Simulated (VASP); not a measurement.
Fe:

```
Fe
1.0
    -1.34982    1.34982    1.34982
     1.34982   -1.34982    1.34982
     1.34982    1.34982   -1.34982
Fe
1
Cartesian
  0.0000 0.0000 0.0000
```

Base run:

- Program: VASP 6.6.1
- Functional: LDA
- Potentials or basis: VASP PAW LDA potentials, release 64 (Fe)
- Cutoff: 600 eV
- k mesh: 16 × 16 × 16
- Occupations: gaussian, width 1 eV
- Spin: no spin polarisation

Its results: band gap on the k mesh zero (bands 4 and 5 overlap by 2.30 eV); pressure 8.9 GPa.

**Question.** The run is repeated on the same cell with these changes: occupations from gaussian, width 1 eV to methfessel-paxton, width 1 eV. What comes out?

**Answer.** Band gap on the k mesh zero (bands 4 and 5 overlap by 2.29 eV); pressure 2.3 GPa.

Caveats: so wide a smearing shifts energies and pressures; the run has no spin polarisation; the cell stands under pressure (at least some runs).

Of two timed runs behind this (LDA single point), the shorter took 8.1 s of wall time and the longer 11 s, on one MPI rank of Intel Xeon 8481C. Launch command: `mpirun -np 1 vasp_std > vasp.out`. The hosts were shared, so the times are rough.
